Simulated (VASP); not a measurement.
# FeCo3 (P-6m2) in VASP: a series of runs

FeCo3 is run at these levels: PBE; tasks: single point, relaxation of cell and atoms.

Program: VASP 6.6.1. These are calculated values, not measurements. Logs are shortened: lines on timing, memory, paths and dates and some standing lists are left out, and cuts for length are marked.

## 1. The cell of the first run

It takes space group P-6m2 (No. 187, hexagonal). The conventional cell has a = 2.457 Å, b = 2.457 Å, c = 8.173 Å, α = 90.00°, β = 90.00°, γ = 120.00°. Within 3.2 Å of Fe (site symmetry -6m2) lie 6 Fe at 2.46 Å and 6 Co at 2.49 Å. Co (site symmetry -6m2) has 12 Co at 2.46 to 2.49 Å within 3.2 Å. Co (site symmetry 3m) has 9 Co at 2.46 to 2.49 Å and 3 Fe at 2.49 Å within 3.2 Å.

## 2. Single point, PBE, collinear spin, ferromagnetic start

Input file INCAR:

```
PREC     = Accurate       # precision mode
ENCUT    = 520            # plane-wave cutoff, eV
EDIFF    = 1E-6           # SCF threshold, eV
ISMEAR   = 0              # smearing method
SIGMA    = 0.1            # smearing width, eV
LREAL    = F              # projectors in reciprocal space
LASPH    = T              # aspherical terms in the spheres
NELM     = 150            # most SCF steps
ALGO     = Normal         # electronic algorithm
ISIF     = 2              # what is computed and relaxed
LWAVE    = F              # write WAVECAR
LCHARG   = F              # write CHGCAR
ISPIN    = 2              # spin polarisation
MAGMOM   = 4 3 3 3        # initial moments
LORBIT   = 11             # projections on sites
LMAXMIX  = 4              # l up to which the mixer works
GGA      = PE             # functional
NBANDS   = 30             # bands
```

Input file KPOINTS:

```
Automatic mesh
0
Gamma
  12 12 2
```

Input file POSCAR:

```
FeCo3
1.0
    2.4567398900      0.0000000000      0.0000000000
   -1.2283699500      2.1275991600      0.0000000000
    0.0000000000      0.0000000000      8.1726282300
Fe Co
1 3
Direct
    0.3333333300      0.6666666700      0.0000000000
    0.3333333300      0.6666666700      0.5000000000
    0.6666666700      0.3333333300      0.2500000000
    0.6666666700      0.3333333300      0.7500000000
```

Potentials or basis: VASP PAW PBE potentials, release 64 (Fe, Co).

On the command line:

```console
$ cat potpaw_PBE.64/Fe/POTCAR potpaw_PBE.64/Co/POTCAR > POTCAR
$ mpirun -np 1 vasp_std > vasp.out
```

OUTCAR:

```text
PREC = Accurate
   ENCUT = 520
   EDIFF = 1E-6
   ISMEAR = 0
   LREAL = F
   LASPH = T
   NELM = 150
   ISIF = 2
   ISPIN = 2
   LORBIT = 11
   GGA = PE

 ion  position               nearest neighbor table
   1  0.333  0.667  0.000-   3 2.49   4 2.49   3 2.49   4 2.49   3 2.49   4 2.49
   2  0.333  0.667  0.500-   3 2.49   4 2.49   3 2.49   4 2.49   3 2.49   4 2.49
   3  0.667  0.333  0.250-   1 2.49   2 2.49   1 2.49   2 2.49   1 2.49   2 2.49
   4  0.667  0.333  0.750-   1 2.49   2 2.49   1 2.49   2 2.49   1 2.49   2 2.49

  LATTYP: Found a hexagonal cell.
 ALAT       =     2.4567398900
 C/A-ratio  =     3.3266151876

  Lattice vectors:

 A1 = (   2.4567398900,   0.0000000000,   0.0000000000)
 A2 = (  -1.2283699500,   2.1275991600,   0.0000000000)
 A3 = (   0.0000000000,   0.0000000000,   8.1726282300)

Analysis of symmetry for initial positions (statically):
=====================================================================
 Subroutine PRICEL returns:
 Original cell was already a primitive cell.

 Routine SETGRP: Setting up the symmetry group for a
 hexagonal supercell.

 Subroutine GETGRP returns: Found 12 space group operations
 (whereof 12 operations were pure point group operations)
 out of a pool of 24 trial point group operations.

The static configuration has the point symmetry D_3h.

Analysis of symmetry for dynamics (positions and initial velocities):
=====================================================================
 Subroutine PRICEL returns:
 Original cell was already a primitive cell.

 Routine SETGRP: Setting up the symmetry group for a
 hexagonal supercell.

 Subroutine GETGRP returns: Found 12 space group operations
 (whereof 12 operations were pure point group operations)
 out of a pool of 24 trial point group operations.

The dynamic configuration has the point symmetry D_3h.

Analysis of structural, dynamic, and magnetic symmetry:
=====================================================================
 Subroutine PRICEL returns:
 Original cell was already a primitive cell.

 Routine SETGRP: Setting up the symmetry group for a
 hexagonal supercell.

 Subroutine GETGRP returns: Found 12 space group operations
 (whereof 12 operations were pure point group operations)
 out of a pool of 24 trial point group operations.

The overall configuration has the point symmetry D_3h.

 Subroutine INISYM returns: Found 12 space group operations
 (whereof 12 operations are pure point group operations),
 and found     1 'primitive' translations

----------------------------------------------------------------------------------------

                                     Primitive cell

  volume of cell :      42.7180

  direct lattice vectors                    reciprocal lattice vectors
     2.456739890  0.000000000  0.000000000     0.407043499  0.235006674  0.000000000
    -1.228369950  2.127599160  0.000000000     0.000000000  0.470013346  0.000000000
     0.000000000  0.000000000  8.172628230     0.000000000  0.000000000  0.122359659

  length of vectors
     2.456739890  2.456739897  8.172628230     0.470013347  0.470013346  0.122359659

  position of ions in fractional coordinates (direct lattice)
     0.333333330  0.666666670  0.000000000
     0.333333330  0.666666670  0.500000000
     0.666666670  0.333333330  0.250000000
     0.666666670  0.333333330  0.750000000

  ion indices of the primitive-cell ions
   primitive index   ion index
                 1           1
                 2           2
                 3           3
                 4           4

----------------------------------------------------------------------------------------

 KPOINTS: Automatic mesh

Automatic generation of k-mesh.
 Grid dimensions read from file:
 generate k-points for:   12   12    2

 Generating k-lattice:

  Cartesian coordinates                     Fractional coordinates (reciprocal lattice)
     0.033920292  0.019583889  0.000000000     0.083333333  0.000000000  0.000000000
     0.000000000  0.039167779  0.000000000     0.000000000  0.083333333  0.000000000
     0.000000000  0.000000000  0.061179829     0.000000000  0.000000000  0.500000000

  Length of vectors
     0.039167779  0.039167779  0.061179829

  Shift w.r.t. Gamma in fractional coordinates (k-lattice)
     0.000000000  0.000000000  0.000000000

 Subroutine IBZKPT returns following result:
 ===========================================

 Found     38 irreducible k-points:

 Following reciprocal coordinates:
            Coordinates               Weight
  0.000000  0.000000  0.000000      1.000000
  0.083333 -0.000000  0.000000      6.000000
  0.166667 -0.000000  0.000000      6.000000
  0.250000  0.000000  0.000000      6.000000
  0.333333 -0.000000  0.000000      6.000000
  0.416667 -0.000000  0.000000      6.000000
[... 16 lines left out ...]
  0.250000  0.000000  0.500000      6.000000
  0.333333 -0.000000  0.500000      6.000000
 [... further k-points ...]
[... 24 lines left out ...]
   ISIF   =      2    stress and relaxation
   ISYM   =      2    0-nonsym 1-usesym 2-fastsym
   POTIM  = 0.5000    time-step for ionic-motion
   TEBEG  =    0.0;   TEEND  =   0.0 temperature during run
   PSTRESS=    0.0 pullay stress
   NELECT =      35.0000    total number of electrons
   NUPDOWN=      -1.0000    fix difference up-down
   EMIN   =  10.00;   EMAX   =-10.00  energy-range for DOS
   EFERMI =   0.00;   METHOD = LEGACY
   ISMEAR =     0;   SIGMA  =   0.10  broadening in eV -4-tet -1-fermi 0-gaus
   EFERMI_NEDOS =   21; number of points for ismear=-14 and -15
   IALGO  =     38    algorithm
   IMIX   =      4    mixing-type and parameters
     AMIX     =   0.40;   BMIX     =  1.00
     AMIX_MAG =   1.60;   BMIX_MAG =  1.00
  volume/ion in A,a.u.               =      10.68        72.07
  Fermi-wavevector in a.u.,A,eV,Ry     =   1.531889  2.894850 31.928569  2.346684
  Thomas-Fermi vector in A             =   2.639171
   LORBIT       =     11    0 simple, 1 ext, 2 COOP (PROOUT), +10 PAW based schemes
   GGA     = PE    functional components
   LHFCALC =     F    Hartree Fock is set to
   AEXX    =    0.0000 exact exchange contribution
   IVDW    =     0    specifies the selected vdW correction
   LEPSILON=     F    determine dielectric tensor
   LRPA    =     F    only Hartree local field effects (RPA)
 spin polarized calculation
 Gauss-broadening in eV      SIGMA  =   0.10
  energy-cutoff  :      520.00
  volume of cell :       42.72
 maximum number of plane-waves:      1170
   NGX =  9   NGY =  9   NGZ = 31

 number of electron      34.9999996 magnetization      10.1571198

 number of electron      34.9999995 magnetization       6.8790242

 Free energy of the ion-electron system (eV)
  ---------------------------------------------------
  ext. energy  EPLUGINS =         0.00000000
  ---------------------------------------------------
  free energy    TOTEN  =       -29.09892662 eV

  energy without entropy =      -29.07519921  energy(sigma->0) =      -29.08706292

 E-fermi :   9.4532     XC(G=0): -13.4880

 val. band max:        9.4508507508   @ k =   0.1667   0.0833   0.5000
 cond. band min:       9.4535586833   @ k =   0.3333   0.0833   0.5000
 fundamental gap:      0.0027079325
 Fermi energy:         9.4532099962

 spin component 1

 k-point     1 :       0.0000    0.0000    0.0000
  band No.  band energies     occupation
      1       0.5177      1.00000
      2       2.6743      1.00000
      3       2.7404      1.00000
      4       4.2854      1.00000
      5       6.5163      1.00000
      6       6.5347      1.00000
[... 757 lines left out ...]
     28      21.2591      0.00000
     29      24.2099      0.00000

 [... further k-points ...]

 spin component 2

 k-point     1 :       0.0000    0.0000    0.0000
  band No.  band energies     occupation
      1       0.5731      1.00000
      2       2.7608      1.00000
      3       2.9236      1.00000
      4       5.2326      1.00000
      5       7.8182      1.00000
      6       7.9575      1.00000
[... 757 lines left out ...]
     28      21.8031      0.00000
     29      24.7456      0.00000

 [... further k-points ...]

 [bands above 29 left out]

------------------------ aborting loop because EDIFF is reached ----------------------------------------

  FORCE on cell =-STRESS in cart. coord.  units (eV):
  Direction    XX          YY          ZZ          XY          YZ          ZX
  --------------------------------------------------------------------------------------
  -------------------------------------------------------------------------------------
  Total        2.0309962      2.0309962      1.0809274     -0.0000000     -0.0000000      0.0000000
  in kB       76.1743871     76.1743875     40.5411801     -0.0000002     -0.0000000      0.0000000
  external PRESSURE =      64.2966516 kB  Pullay stress =       0.0000000 kB

 VOLUME and BASIS-vectors are now :
 -----------------------------------------------------------------------------
  energy-cutoff  :      520.00
  volume of cell :       42.72
      direct lattice vectors                 reciprocal lattice vectors
     2.456739890  0.000000000  0.000000000     0.407043499  0.235006674  0.000000000
    -1.228369950  2.127599160  0.000000000     0.000000000  0.470013346  0.000000000
     0.000000000  0.000000000  8.172628230     0.000000000  0.000000000  0.122359659

 POSITION                                       TOTAL-FORCE (eV/Angst)
 -----------------------------------------------------------------------------------
     -0.00000      1.41840      0.00000         0.000000      0.000000      0.000000
     -0.00000      1.41840      4.08631        -0.000000     -0.000000      0.000000
      1.22837      0.70920      2.04316        -0.000000     -0.000000      0.432073
      1.22837      0.70920      6.12947         0.000000     -0.000000     -0.432073
 -----------------------------------------------------------------------------------
    total drift:                                0.000000     -0.000000     -0.000000

  FREE ENERGIE OF THE ION-ELECTRON SYSTEM (eV)
  ---------------------------------------------------
  free  energy   TOTEN  =       -29.0989266192 eV

  energy  without entropy=      -29.0751992109  energy(sigma->0) =      -29.08706292

 total charge

# of ion       s       p       d       tot
------------------------------------------
    1        0.510   0.568   6.290   7.368
    2        0.495   0.532   7.276   8.303
    3        0.499   0.544   7.283   8.327
    4        0.499   0.544   7.283   8.327
--------------------------------------------------
tot          2.004   2.188  28.133  32.324

 magnetization (x)

# of ion       s       p       d       tot
------------------------------------------
    1       -0.013  -0.040   2.173   2.120
    2       -0.016  -0.047   1.674   1.611
    3       -0.019  -0.052   1.658   1.587
    4       -0.019  -0.052   1.658   1.587
--------------------------------------------------
tot         -0.067  -0.191   7.162   6.904
```

Wall time 2.3 min (1 thread of Oxide Virtual Turin-like, shared host); peak memory 0.18 GiB.

What came out:

```yaml
Free_energy: -29.0989 eV
Pressure: 6.4 GPa
Largest_force: 0.432 eV/Å
Net_moment: 6.88 μB per cell
Site_moments: Fe +2.12; Co +1.61, +1.59 μB
Valence_electrons_inside_the_program's_atomic_spheres: Fe 7.37; Co 8.30, 8.33
```

Forces in eV/Å, atoms in the order of the input:
```
Fe   0.000  0.000  0.000
Co   0.000  0.000  0.000
Co   0.000  0.000  0.432
Co   0.000  0.000 -0.432
```

Stress tensor (GPa, compression positive):
```
7.62 0.00 0.00
0.00 7.62 0.00
0.00 0.00 4.05
```

Caveat: the k points lie up to 0.38 Å⁻¹ apart.

## 3. Single point, PBE, collinear spin, ferromagnetic start

This run uses another cell than the first one, of 11.08 Å³/atom, 1.038 times its volume.

Input file INCAR:

```
  PREC = Accurate
  ENCUT = 520
  EDIFF = 1E-7
  ISMEAR = 0
  SIGMA = 0.1
  LREAL = F
  LASPH = T
  NELM = 150
  ALGO = Fast
  ISIF = 2
  LWAVE = F
  LCHARG = F
  ISPIN = 2
  MAGMOM = 4 3 3 3
  LORBIT = 11
  LMAXMIX = 4
  GGA = PE
  NBANDS = 30
```

KPOINTS is that of step 2.

Input file POSCAR:

```
FeCo3
1.0
    2.4930047810      0.0000000029      0.0000000000
   -1.2465023930      2.1590054706      0.0000000000
    0.0000000000      0.0000000000      8.2361913996
Fe Co
1 3
Direct
    0.3333333333      0.6666666667      0.0000000000
    0.3333333333      0.6666666667      0.5000000000
    0.6666666667      0.3333333333      0.2554893908
    0.6666666667      0.3333333333      0.7445106092
```

Potentials or basis: VASP PAW PBE potentials, release 64 (Fe, Co).

On the command line:

```console
$ cat potpaw_PBE.64/Fe/POTCAR potpaw_PBE.64/Co/POTCAR > POTCAR
$ mpirun -np 1 vasp_std > vasp.out
```

Wall time 3.2 min (1 thread of Oxide Virtual Turin-like, shared host); peak memory 0.2 GiB.

Results (log left out):

```
Free energy                                           : -29.1493 eV
Pressure                                              : -0.4 GPa
Largest force                                         : 0.018 eV/Å
Net moment                                            : 7.22 μB per cell
Site moments                                          : Fe +2.36; Co +1.62, +1.64 μB
Valence electrons inside the program's atomic spheres : Fe 7.24; Co 8.27, 8.26
```

Forces in eV/Å, atoms in the order of the input:
```
Fe   0.000  0.000  0.000
Co   0.000  0.000  0.000
Co   0.000  0.000  0.018
Co   0.000  0.000 -0.018
```

Stress tensor (GPa, compression positive):
```
-0.31  0.00  0.00
 0.00 -0.31  0.00
 0.00  0.00 -0.64
```

Levels at points of the mesh, in eV from the Fermi level:
Spin up:
| k point | band 19 | band 20 | band 21 | band 22 | band 23 | band 24 |
| --- | --- | --- | --- | --- | --- | --- |
| (0.00, 0.00, 0.00) | -1.08 | -1.00 | -1.00 | -0.71 | -0.71 | -0.23 |
| (0.50, 0.00, 0.00) | -0.51 | -0.02 | 1.45 | 1.65 | 1.72 | 3.47 |
| (0.00, 0.00, 0.50) | -1.41 | -1.41 | -0.82 | -0.82 | -0.72 | -0.72 |
| (0.50, 0.00, 0.50) | -0.51 | -0.02 | 0.98 | 1.11 | 2.97 | 3.10 |
Spin down:
| k point | band 11 | band 12 | band 13 | band 14 | band 15 | band 16 | band 17 | band 18 |
| --- | --- | --- | --- | --- | --- | --- | --- | --- |
| (0.00, 0.00, 0.00) | -0.82 | -0.68 | -0.68 | -0.22 | -0.03 | -0.03 | 0.10 | 0.10 |
| (0.50, 0.00, 0.00) | -0.46 | 0.06 | 0.35 | 0.53 | 0.62 | 1.26 | 1.33 | 1.38 |
| (0.00, 0.00, 0.50) | -0.88 | -0.80 | -0.67 | -0.67 | -0.13 | -0.13 | 0.35 | 0.35 |
| (0.50, 0.00, 0.50) | -0.31 | -0.28 | 0.50 | 0.51 | 0.95 | 1.23 | 1.33 | 1.38 |

Caveat: the k points lie up to 0.38 Å⁻¹ apart.

## 4. Relaxation of cell and atoms, PBE, collinear spin, ferromagnetic start

Input file INCAR:

```
SYSTEM = FeCo3
PREC = Accurate ; ENCUT = 600
EDIFF = 1E-6 ; ISMEAR = 0
SIGMA = 0.1 ; LREAL = .FALSE.
LASPH = .TRUE. ; NELM = 150
ALGO = Fast ; ISIF = 3
LWAVE = .FALSE. ; LCHARG = .FALSE.
ISPIN = 2 ; MAGMOM = 4 3 3 3
LORBIT = 11 ; LMAXMIX = 4
GGA = PE ; IBRION = 2
NSW = 90 ; EDIFFG = -0.04
```

Input file KPOINTS:

```
Automatic mesh
0
G
  12 12 2
  0 0 0
```

Input file POSCAR:

```
FeCo3
1.0
    2.4567398900      0.0000000000      0.0000000000
   -1.2283699500      2.1275991600      0.0000000000
    0.0000000000      0.0000000000      8.1726282300
Fe Co
1 3
Direct
    0.3333333300      0.6666666700      0.0000000000
    0.3333333300      0.6666666700      0.5000000000
    0.6666666700      0.3333333300      0.2500000000
    0.6666666700      0.3333333300      0.7500000000
```

On the command line:

```console
$ cat potpaw_PBE.64/Fe/POTCAR potpaw_PBE.64/Co/POTCAR > POTCAR
$ mpirun -np 1 vasp_std > vasp.out
```

It took 12 min on 1 thread of Oxide Virtual Turin-like, shared host; peak memory 0.22 GiB.

The run converged. Its results:

```yaml
Free_energy: -29.1475 eV
Relaxed_volume: 11.05 Å³/atom
Relaxed_cell: a = 2.493 Å, b = 2.493 Å, c = 8.216 Å, α = 90.00°, β = 90.00°, γ = 120.00°
Space_group_after_relaxing_to_0.05_Å: P-6m2 (No. 187)
Energy_gained_by_relaxing: 12.4 meV/atom
Ionic_steps: 7
Pressure_after_relaxing: -0.1 GPa
Net_moment: 7.19 μB per cell
Site_moments: Fe +2.35; Co +1.62, +1.63 μB
Valence_electrons_inside_the_program's_atomic_spheres: Fe 7.25; Co 8.28, 8.26
```

Stress tensor (GPa, compression positive):
```
-0.13  0.00  0.00
 0.00 -0.13  0.00
 0.00  0.00  0.06
```

Step by step:
| step | energy change (eV) | largest force (eV/Å) | pressure (GPa) | volume (Å³) |
| --- | --- | --- | --- | --- |
| 1 | 0.0000 | 0.4327 | 6.40 | 42.72 |
| 2 | -0.0252 | 0.2712 | -4.38 | 45.41 |
| 3 | -0.0384 | 0.3223 | -0.87 | 44.36 |
| 4 | -0.0469 | 0.1677 | -0.42 | 44.24 |
| 5 | -0.0495 | 0.0031 | 0.16 | 44.13 |
| 6 | -0.0495 | 0.0151 | 0.17 | 44.14 |
| 7 | -0.0498 | 0.0013 | -0.07 | 44.21 |

Final structure:
```
CELL_PARAMETERS angstrom
2.49271 0.00000 0.00000
-1.24636 2.15875 0.00000
0.00000 0.00000 8.21573
ATOMIC_POSITIONS crystal
Fe 0.33333 0.66667 0.00000
Co 0.33333 0.66667 0.50000
Co 0.66667 0.33333 0.25561
Co 0.66667 0.33333 0.74439
```

Levels at points of the mesh, in eV from the Fermi level:
Spin up:
```tsv
k point	band 19	band 20	band 21	band 22	band 23	band 24
(0.00, 0.00, 0.00)	-1.06	-0.99	-0.99	-0.70	-0.70	-0.20
(0.50, 0.00, 0.00)	-0.51	-0.02	1.46	1.65	1.73	3.48
(0.00, 0.00, 0.50)	-1.40	-1.40	-0.81	-0.81	-0.71	-0.71
(0.50, 0.00, 0.50)	-0.50	-0.01	0.98	1.12	2.98	3.12
```
Spin down:
| k point | band 12 | band 13 | band 14 | band 15 | band 16 | band 17 |
| --- | --- | --- | --- | --- | --- | --- |
| (0.00, 0.00, 0.00) | -0.68 | -0.68 | -0.20 | -0.04 | -0.04 | 0.09 |
| (0.50, 0.00, 0.00) | 0.05 | 0.35 | 0.53 | 0.62 | 1.26 | 1.33 |
| (0.00, 0.00, 0.50) | -0.79 | -0.67 | -0.67 | -0.14 | -0.14 | 0.35 |
| (0.50, 0.00, 0.50) | -0.29 | 0.50 | 0.51 | 0.95 | 1.23 | 1.33 |

Caveat: the k points lie up to 0.38 Å⁻¹ apart in the final cell.

## 5. Summary

| task | cell | cutoff (eV) | gap on the mesh (eV) | pressure (GPa) | moment (μB) | largest force (eV/Å) |
| --- | --- | --- | --- | --- | --- | --- |
| single point | a = 2.457, b = 2.457, c = 8.173 Å, angles 90.0, 90.0, 120.0°, 4 atoms | 520 | none | 6.4 | 6.88 | 0.43 |
| single point | a = 2.493, b = 2.493, c = 8.236 Å, angles 90.0, 90.0, 120.0°, 4 atoms | 520 | none | -0.4 | 7.22 | 0.02 |
| relaxation of cell and atoms | relaxed from a = 2.457, b = 2.457, c = 8.173 Å, angles 90.0, 90.0, 120.0°, 4 atoms | 600 | none | -0.1 | 7.19 | - |

Alike in all rows: level PBE; potentials or basis VASP PAW PBE potentials, release 64 (Fe, Co); spin collinear, ferromagnetic start; k mesh 12 × 12 × 2; smearing gaussian 0.1 eV.

Caveats: all runs use coarse meshes.

Total energies depend on the potentials used, so only differences within one code and one set of settings carry meaning.
